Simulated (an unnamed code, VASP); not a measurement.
## Two plane-wave programs on BaZrO3

```xyz
5
Lattice="4.1913 0.0000 0.0000 0.0000 4.1913 0.0000 0.0000 0.0000 4.1913" Properties=species:S:1:pos:R:3 pbc="T T T"
Ba    0.0000    0.0000    0.0000
Zr    2.0957    2.0957    2.0957
O     2.0957    2.0957    0.0000
O     2.0957    0.0000    2.0957
O     0.0000    2.0957    2.0957
```

Alike in both runs: task relaxation of cell and atoms; functional PBEsol; k mesh 6 × 6 × 6; occupations fermi-dirac, width 0.05 eV; no spin polarisation; Hubbard terms Zr d U = 8.0 eV.

|  | VASP | unnamed code |
| --- | --- | --- |
| version | VASP 6.6.1 | unnamed code |
| potentials or method | VASP PAW PBE potentials, release 64 (Ba_sv, Zr_sv, O) | unnamed-code PAW |
| plane-wave cutoff (eV) | 600 | 420 |
| valence electrons in the cell | 40 | 40 |

The unnamed code gave:

```
gap on the k mesh at the Fermi level, each at its own relaxed structure (eV)  : 4.49
relaxed volume (Å³/atom)                                                      : 15.03
relaxed length of the cell vector where the two differ most in proportion (Å) : 4.220
```

Question: Which values does VASP return?

Answer: gap on the k mesh at the Fermi level, each at its own relaxed structure (eV): 4.12; relaxed volume (Å³/atom): 15.48; relaxed length of the cell vector where the two differ most in proportion (Å): 4.261.

VASP's potentials were made for PBE, not for PBEsol. The programs project onto different local orbitals, so the same U acts differently, and such runs can settle in different states.

Neither program's run includes spin-orbit coupling. Noted on the unnamed code's run: the plane-wave basis is chosen anew once the cell has moved, so the energies of steps on either side of that aren't comparable.

How long it took:

|  | VASP | unnamed code |
| --- | --- | --- |
| wall time | not given | 20 s |
| run on | 1 core | 1 thread |
| processor | Intel Xeon 6975P-C (Granite Rapids) | Intel Xeon at 2.3 GHz |
| launch command | `mpirun -np 1 vasp_std > vasp.out` | `dft run input.yaml --threads 1 --pin off --max-ram 3584MiB --backend cpu --events-out ev --progress --plain --runs-dir out` |

Each time is that of a single run on a host shared with other jobs, which can slow it. The unnamed code's time covers its whole relaxation, of 6 steps. The unnamed code was a development build. These times show the scale of the cost.
